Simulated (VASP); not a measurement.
# In2SbAs (Cm) in VASP: single point with PBE

Aim: the single point of In2SbAs with PBE.

Program: VASP 6.6.1. These are calculated values, not measurements. Logs are shortened: lines on timing, memory, paths and dates and some standing lists are left out, and cuts for length are marked.

## Step 1: The cell of the first run

Symmetry: Cm, No. 8, monoclinic system. The conventional cell has a = 14.838 Å, b = 4.481 Å, c = 7.759 Å, α = 90.00°, β = 100.11°, γ = 90.00°. As (site symmetry m) has 4 In at 2.66 to 2.68 Å within 3.5 Å. As (site symmetry m) has 4 In at 2.64 to 2.68 Å within 3.5 Å. Sb (site symmetry m) has 4 In at 2.81 to 2.83 Å within 3.7 Å. Sb (site symmetry m) has 4 In at 2.81 to 2.84 Å within 3.7 Å. Within 3.5 Å of In (site symmetry m) lie 2 As at 2.68 Å and 2 Sb at 2.82 to 2.83 Å. In (site symmetry m) has 2 As at 2.66 Å and 2 Sb at 2.81 Å within 3.5 Å. Within 3.5 Å of In (site symmetry m) lie 3 As at 2.66 to 2.68 Å and 1 Sb at 2.84 Å. Within 3.5 Å of In (site symmetry m) lie 1 As at 2.64 Å and 3 Sb at 2.81 to 2.83 Å.

## Step 2: Single point, PBE

INCAR reads:

```
SYSTEM = In2SbAs
  ALGO = Normal
  EDIFF = 1E-6
  ENCUT = 500
  GGA = PE
  GGA_COMPAT = .False.
  ISIF = 2
  ISMEAR = -1
  LASPH = .True.
  LCHARG = .False.
  LREAL = .False.
  LWAVE = .False.
  NBANDS = 46
  NELM = 120
  PREC = Accurate
  SIGMA = 0.02
```

KPOINTS reads:

```
k-points
0
Gamma
  6 6 4
  0 0 0
```

POSCAR reads:

```
In2SbAs
1.0
    7.4189504016     -2.2405254775     -0.0065770353
    7.4189504016      2.2405254775     -0.0065770353
   -1.3556663231      0.0000000000      7.6396606548
As Sb In
2 2 4
Direct
    0.0007584324      0.0007584324      0.0059257865
    0.7474632026      0.7474632026      0.2422924086
    0.4993183896      0.4993183896      0.4963278096
    0.2522233681      0.2522233681      0.7561268152
    0.4452667688      0.4452667688      0.8282850636
    0.9297736402      0.9297736402      0.2981269147
    0.1825675272      0.1825675272      0.0741594065
    0.6926286713      0.6926286713      0.5487557953
```

Potentials or basis: VASP PAW PBE potentials, release 64 (As, Sb, In_d).

The run is started by

```bash
$ cat potpaw_PBE.64/As/POTCAR potpaw_PBE.64/Sb/POTCAR potpaw_PBE.64/In_d/POTCAR > POTCAR
$ mpirun -np 1 vasp_std > vasp.out
```

OUTCAR:

```text
SYSTEM = In2SbAs
   EDIFF = 1E-6
   ENCUT = 500
   GGA = PE
   ISIF = 2
   ISMEAR = -1
   LASPH = .True.
   LREAL = .False.
   NELM = 120
   PREC = Accurate

 ion  position               nearest neighbor table
   1  0.001  0.001  0.006-   7 2.66   6 2.66   5 2.68   5 2.68
   2  0.747  0.747  0.242-   8 2.64   6 2.66   7 2.68   7 2.68
   3  0.499  0.499  0.496-   6 2.81   6 2.81   8 2.83   5 2.83
   4  0.252  0.252  0.756-   8 2.81   8 2.81   5 2.82   7 2.84
   5  0.445  0.445  0.828-   1 2.68   1 2.68   4 2.82   3 2.83
   6  0.930  0.930  0.298-   1 2.66   2 2.66   3 2.81   3 2.81
   7  0.183  0.183  0.074-   1 2.66   2 2.68   2 2.68   4 2.84
   8  0.693  0.693  0.549-   2 2.64   4 2.81   4 2.81   3 2.83

  LATTYP: Found a base centered monoclinic cell.
 ALAT       =    14.8379066339
 B/A-ratio  =     0.3020002124
 C/A-ratio  =     0.5229181468
 COS(beta)  =    -0.1755943573

  Lattice vectors:

 A1 = (   7.4189504016,  -2.2405254775,  -0.0065770353)
 A2 = (   7.4189504016,   2.2405254775,  -0.0065770353)
 A3 = (  -1.3556663231,   0.0000000000,   7.6396606548)

Analysis of symmetry for initial positions (statically):
=====================================================================
 Subroutine PRICEL returns:
 Original cell was already a primitive cell.

 Routine SETGRP: Setting up the symmetry group for a
 base centered monoclinic supercell.

 Subroutine GETGRP returns: Found  2 space group operations
 (whereof  2 operations were pure point group operations)
 out of a pool of  4 trial point group operations.

The static configuration has the point symmetry C_1h.

Analysis of symmetry for dynamics (positions and initial velocities):
=====================================================================
 Subroutine PRICEL returns:
 Original cell was already a primitive cell.

 Routine SETGRP: Setting up the symmetry group for a
 base centered monoclinic supercell.

 Subroutine GETGRP returns: Found  2 space group operations
 (whereof  2 operations were pure point group operations)
 out of a pool of  4 trial point group operations.

The dynamic configuration has the point symmetry C_1h.

 Subroutine INISYM returns: Found  2 space group operations
 (whereof  2 operations are pure point group operations),
 and found     1 'primitive' translations

----------------------------------------------------------------------------------------

                                     Primitive cell

  volume of cell :     253.9382

  direct lattice vectors                    reciprocal lattice vectors
     7.418950402 -2.240525477 -0.006577035     0.067405582 -0.223161935  0.011961196
     7.418950402  2.240525477 -0.006577035     0.067405582  0.223161935  0.011961196
    -1.355666323  0.000000000  7.639660655     0.000116060  0.000000000  0.130916461

  length of vectors
     7.749891789  7.749891789  7.759010639     0.233426288  0.233426288  0.130916513

  position of ions in fractional coordinates (direct lattice)
     0.000758432  0.000758432  0.005925787
     0.747463203  0.747463203  0.242292409
     0.499318390  0.499318390  0.496327810
     0.252223368  0.252223368  0.756126815
     0.445266769  0.445266769  0.828285064
     0.929773640  0.929773640  0.298126915
     0.182567527  0.182567527  0.074159407
     0.692628671  0.692628671  0.548755795

  ion indices of the primitive-cell ions
   primitive index   ion index
                 1           1
                 2           2
                 3           3
                 4           4
                 5           5
                 6           6
                 7           7
                 8           8

----------------------------------------------------------------------------------------

 KPOINTS: k-points

Automatic generation of k-mesh.
 Grid dimensions read from file:
 generate k-points for:    6    6    4

 Generating k-lattice:

  Cartesian coordinates                     Fractional coordinates (reciprocal lattice)
     0.011234264 -0.037193656  0.001993533     0.166666667 -0.000000000  0.000000000
     0.011234264  0.037193656  0.001993533    -0.000000000  0.166666667  0.000000000
     0.000029015  0.000000000  0.032729115     0.000000000  0.000000000  0.250000000

  Length of vectors
     0.038904381  0.038904381  0.032729128

  Shift w.r.t. Gamma in fractional coordinates (k-lattice)
     0.000000000  0.000000000  0.000000000

 Subroutine IBZKPT returns following result:
 ===========================================

 Found     47 irreducible k-points:

 Following reciprocal coordinates:
            Coordinates               Weight
  0.000000  0.000000  0.000000      1.000000
  0.166667  0.000000 -0.000000      4.000000
  0.333333  0.000000  0.000000      4.000000
  0.500000  0.000000  0.000000      2.000000
  0.166667  0.166667 -0.000000      2.000000
  0.333333  0.166667  0.000000      4.000000
[... 16 lines left out ...]
 -0.333333  0.166667  0.250000      4.000000
 -0.166667  0.166667  0.250000      4.000000
 [... further k-points ...]
   k-points           NKPTS =     47   k-points in BZ     NKDIM =     47   number of bands    NBANDS=     46
   number of dos      NEDOS =    301   number of ions     NIONS =      8
   total plane-waves  NPLWV = 216000
   dimension x,y,z NGX =    60 NGY =   60 NGZ =   60
   dimension x,y,z NGXF=   120 NGYF=  120 NGZF=  120
   ions per type =               2   2   4
   NGX,Y,Z   is equivalent  to a cutoff of  12.87, 12.87, 12.86 a.u.
   NGXF,Y,Z  is equivalent  to a cutoff of  25.74, 25.74, 25.71 a.u.
 SYSTEM =  In2SbAs
   PREC   = accura    normal or accurate (medium, high low for compatibility)
   ISTART =      0    job   : 0-new  1-cont  2-samecut
   ICHARG =      2    charge: 1-file 2-atom 10-const
   ISPIN  =      1    spin polarized calculation?
   LNONCOLLINEAR =      F non collinear calculations
   LSORBIT =      F    spin-orbit coupling
   LASPH  =      T    aspherical Exc in radial PAW
   ENCUT  =  500.0 eV  36.75 Ry    6.06 a.u.  14.13 14.13 14.15*2*pi/ulx,y,z
   NELM   =    120;   NELMIN=  2; NELMDL= -5     # of ELM steps
   EDIFF  = 0.1E-05   stopping-criterion for ELM
   LREAL  =      F    real-space projection
   EDIFFG = 0.1E-04   stopping-criterion for IOM
   NSW    =      0    number of steps for IOM
   IBRION =     -1    ionic relax: 0-MD 1-quasi-New 2-CG
   NFREE  =      0    steps in history (QN), initial steepest desc. (CG)
   ISIF   =      2    stress and relaxation
   ISYM   =      2    0-nonsym 1-usesym 2-fastsym
   POTIM  = 0.5000    time-step for ionic-motion
   TEBEG  =    0.0;   TEEND  =   0.0 temperature during run
   PSTRESS=    0.0 pullay stress
   NELECT =      72.0000    total number of electrons
   NUPDOWN=      -1.0000    fix difference up-down
   EMIN   =  10.00;   EMAX   =-10.00  energy-range for DOS
   EFERMI =   0.00;   METHOD = LEGACY
   ISMEAR =    -1;   SIGMA  =   0.02  broadening in eV -4-tet -1-fermi 0-gaus
   EFERMI_NEDOS =   21; number of points for ismear=-14 and -15
   IALGO  =     38    algorithm
   IMIX   =      4    mixing-type and parameters
     AMIX     =   0.40;   BMIX     =  1.00
     AMIX_MAG =   1.60;   BMIX_MAG =  1.00
  volume/ion in A,a.u.               =      31.74       214.21
  Fermi-wavevector in a.u.,A,eV,Ry     =   1.075498  2.032397 15.737806  1.156696
  Thomas-Fermi vector in A             =   2.211356
   LORBIT       =      0    0 simple, 1 ext, 2 COOP (PROOUT), +10 PAW based schemes
   GGA     = PE    functional components
   LHFCALC =     F    Hartree Fock is set to
   AEXX    =    0.0000 exact exchange contribution
   IVDW    =     0    specifies the selected vdW correction
   LEPSILON=     F    determine dielectric tensor
   LRPA    =     F    only Hartree local field effects (RPA)
 non-spin polarized calculation
  energy-cutoff  :      500.00
  volume of cell :      253.94
 maximum number of plane-waves:      6491
 NGX is ok and might be reduce to    60
   NGX = 29   NGY = 29   NGZ = 29

 number of electron      71.9999993 magnetization

 Free energy of the ion-electron system (eV)
  ---------------------------------------------------
  ext. energy  EPLUGINS =         0.00000000
  ---------------------------------------------------
  free energy    TOTEN  =       -29.16842708 eV

  energy without entropy =      -29.16808291  energy(sigma->0) =      -29.16825499

 E-fermi :   4.5877     XC(G=0):  -8.7509

 val. band max:        4.5363581661   @ k =   0.1667   0.1667  -0.0000
 cond. band min:       4.6171507203   @ k =   0.0000   0.0000   0.0000
 fundamental gap:      0.0807925542
 Fermi energy:         4.5877376502

 k-point     1 :       0.0000    0.0000    0.0000
  band No.  band energies     occupation
      1     -10.0506      2.00000
      2     -10.0249      2.00000
      3      -9.9648      2.00000
      4      -9.9471      2.00000
      5      -9.9443      2.00000
      6      -9.9157      2.00000
[... 38 lines left out ...]
     45       8.4234      0.00000
     46       8.7146      0.00000

 k-point     2 :       0.1667    0.0000   -0.0000
  band No.  band energies     occupation
      1     -10.0524      2.00000
      2     -10.0282      2.00000
      3      -9.9691      2.00000
      4      -9.9509      2.00000
      5      -9.9380      2.00000
      6      -9.9175      2.00000
[... 38 lines left out ...]
     45       8.4329      0.00000
     46       8.7076      0.00000

 k-point     3 :       0.3333    0.0000    0.0000
  band No.  band energies     occupation
      1     -10.0582      2.00000
      2     -10.0423      2.00000
      3      -9.9760      2.00000
      4      -9.9546      2.00000
      5      -9.9264      2.00000
      6      -9.9189      2.00000
[... 1018 lines left out ...]
     45       9.2114      0.00000
     46       9.4663      0.00000

 k-point    24 :      -0.1667    0.1667    0.2500
  band No.  band energies     occupation
      1     -10.0606      2.00000
      2     -10.0416      2.00000
      3      -9.9759      2.00000
      4      -9.9549      2.00000
      5      -9.9285      2.00000
      6      -9.9187      2.00000
[... 38 lines left out ...]
     45       9.0649      0.00000
     46       9.3195      0.00000

 [... further k-points ...]

------------------------ aborting loop because EDIFF is reached ----------------------------------------

  FORCE on cell =-STRESS in cart. coord.  units (eV):
  Direction    XX          YY          ZZ          XY          YZ          ZX
  --------------------------------------------------------------------------------------
  -------------------------------------------------------------------------------------
  Total        2.6690314      2.6772689      2.6632542      0.0000000      0.0000000     -0.0102907
  in kB       16.8397708     16.8917434     16.8033205      0.0000000      0.0000000     -0.0649271
  external PRESSURE =      16.8449449 kB  Pullay stress =       0.0000000 kB

 VOLUME and BASIS-vectors are now :
 -----------------------------------------------------------------------------
  energy-cutoff  :      500.00
  volume of cell :      253.94
      direct lattice vectors                 reciprocal lattice vectors
     7.418950402 -2.240525477 -0.006577035     0.067405582 -0.223161935  0.011961196
     7.418950402  2.240525477 -0.006577035     0.067405582  0.223161935  0.011961196
    -1.355666323  0.000000000  7.639660655     0.000116060  0.000000000  0.130916461

 POSITION                                       TOTAL-FORCE (eV/Angst)
 -----------------------------------------------------------------------------------
      0.00322      0.00000      0.04526        -0.010477      0.000000     -0.013267
     10.76232      0.00000      1.84120         0.007073      0.000000     -0.021252
      6.73598      0.00000      3.78521         0.003253      0.000000      0.013182
      2.71741      0.00000      5.77323        -0.009132      0.000000      0.011983
      5.48395      0.00000      6.32196         0.005322      0.000000     -0.012415
     13.39173      0.00000      2.26536        -0.000818      0.000000      0.014068
      2.60838      0.00000      0.56415         0.011222      0.000000     -0.005567
      9.53323      0.00000      4.18320        -0.006444      0.000000      0.013269
 -----------------------------------------------------------------------------------
    total drift:                               -0.000262      0.000000     -0.000836

  FREE ENERGIE OF THE ION-ELECTRON SYSTEM (eV)
  ---------------------------------------------------
  free  energy   TOTEN  =       -29.1684270770 eV

  energy  without entropy=      -29.1680829116  energy(sigma->0) =      -29.16825499
```

Run time: 27 min. Hardware: 1 thread of Intel Xeon 8259CL, shared host; peak memory 0.76 GiB.

What came out:

```yaml
Free_energy: -29.1684 eV
Pressure: 1.7 GPa
Largest_force: 0.022 eV/Å
Band_gap_on_the_k_mesh: 0.08 eV (least direct gap 0.11 eV)
```

Forces on the atoms (eV/Å):
```
As  -0.010  0.000 -0.013
As   0.007  0.000 -0.021
Sb   0.003  0.000  0.013
Sb  -0.009  0.000  0.012
In   0.005  0.000 -0.012
In  -0.001  0.000  0.014
In   0.011  0.000 -0.006
In  -0.006  0.000  0.013
```

Caveat: semilocal functionals underestimate gaps, and a narrow one can read as zero; spin-orbit coupling is left out, which moves the levels of the heavy elements.
